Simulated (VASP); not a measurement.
Te: relaxation of volume and atoms at fixed shape with PBEsol

Crystal: Te.

```
Te
1.0
     4.45400    0.00000    0.00000
    -2.22700    3.85728    0.00000
     0.00000    0.00000    5.92400
Te
3
Cartesian
  1.1981 0.0000 1.9747
  -0.5991 1.0376 3.9493
  1.6279 2.8197 0.0000
```

```yaml
Program: VASP 6.6.1
Task: relaxation of volume and atoms at fixed shape
Functional: PBEsol
Potentials_or_basis: VASP PAW PBE potentials, release 64 (Te)
Cutoff: 500 eV
k_mesh: 5 × 5 × 4
Occupations: fermi-dirac, width 0.05 eV
Spin: no spin polarisation
Dipole_correction: no
Further_INCAR_settings: ALGO = Normal; EDIFF = 1e-07; IBRION = 2; EDIFFG = -0.03; NSW = 80; ISIF = 8
```

```
Relaxed volume                        : 32.59 Å³/atom
Relaxed cell                          : a = 4.395 Å, b = 4.395 Å, c = 5.845 Å, α = 90.00°, β = 90.00°, γ = 120.00°
Space group after relaxing (to 0.1 Å) : P3_121 (No. 152)
Energy gained by relaxing             : 6.5 meV/atom
Ionic steps                           : 8
Pressure after relaxing               : 0.0 GPa
Band gap on the k mesh                : 0.25 eV (least direct gap 0.67 eV)
```

Forces on the atoms (eV/Å):
```
Te   0.002  0.000  0.000
Te  -0.001  0.002  0.000
Te  -0.001 -0.002  0.000
```

Stress tensor (GPa, compression positive):
```
-0.29  0.00  0.00
 0.00 -0.29  0.00
 0.00  0.00  0.58
```

Step by step:
| step | energy change (eV) | largest force (eV/Å) | pressure (GPa) | volume (Å³) |
| --- | --- | --- | --- | --- |
| 1 | 0.0000 | 0.1066 | -0.84 | 101.78 |
| 2 | -0.0068 | 0.2123 | 0.34 | 99.17 |
| 3 | -0.0069 | 0.1998 | 0.19 | 99.48 |
| 4 | -0.0124 | 0.1495 | 0.16 | 98.99 |
| 5 | -0.0194 | 0.0227 | 0.15 | 97.59 |
| 6 | -0.0195 | 0.0141 | 0.16 | 97.48 |
| 7 | -0.0192 | 0.0182 | -0.26 | 98.25 |
| 8 | -0.0196 | 0.0021 | 0.00 | 97.76 |

Final structure:
```xyz
3
Lattice="4.3947 0.0000 0.0000 -2.1973 3.8059 0.0000 0.0000 0.0000 5.8451" Properties=species:S:1:pos:R:3 pbc="T T T"
Te    1.2335    0.0000    1.9484
Te    3.7780    1.0682    3.8967
Te    1.5806    2.7377    0.0000
```

Levels at points of the mesh, in eV from the valence-band top:
| k point | band 6 | band 7 | band 8 | band 9 | band 10 | band 11 | band 12 | band 13 |
| --- | --- | --- | --- | --- | --- | --- | --- | --- |
| (0.00, 0.00, 0.00) | -2.68 | -1.80 | -1.80 | -1.11 | 1.05 | 1.05 | 1.57 | 4.90 |
| (0.00, 0.00, 0.50) | -2.74 | -1.32 | -0.97 | -0.97 | 0.25 | 0.25 | 0.30 | 3.83 |

Wall time 3.4 min on 1 thread of Intel Xeon 8481C, with other jobs on the host, peak memory 0.22 GiB.

Caveat: the PAW data sets were made with another functional, which shifts forces and pressure a little; spin-orbit coupling is left out, which moves the levels of the heavy elements. A k mesh can miss the band edges.
